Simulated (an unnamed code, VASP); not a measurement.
**WSO: VASP beside the unnamed code**

```
W O S
1.0
     2.99207    0.00000    0.00000
    -1.49604    2.59121    0.00000
     0.00000    0.00000   30.21242
W O S
1 1 1
Cartesian
  0.0000 1.7275 9.1565
  1.4960 0.8637 10.3105
  1.4960 0.8637 7.5330
```

Alike in both runs: task single point; functional r2SCAN; k mesh 9 × 9 × 1; no spin polarisation.

|  | VASP | unnamed code |
| --- | --- | --- |
| version | VASP 6.6.1 | unnamed code |
| potentials or method | VASP PAW PBE potentials, release 64 (W_sv, O, S) | plane waves, PAW |
| plane-wave cutoff (eV) | 520 | 500 |
| occupations | gaussian, width 0.01 eV | fixed |
| valence electrons in the cell | 26 | 26 |

```tsv
	VASP	unnamed code	unnamed code less VASP
gap on the k mesh at the Fermi level (eV)	1.66	1.66	+0.001
```

VASP's potentials were made for PBE, not for r2SCAN. The unnamed code's warnings: xc potential rough in thin density.

Spin-orbit coupling is off throughout.

Run times:

- unnamed code: 39 s of wall time on 2 threads of an AMD EPYC 7R13 (Zen 3), started by `dft run input.yaml --threads 2 --pin off --max-ram 20275MiB --backend cpu --events-out ev --progress --plain --runs-dir out`.

Each time is that of a single run on a shared host, so it is rough. A time includes anything else that the run computed. The unnamed code was a development build.
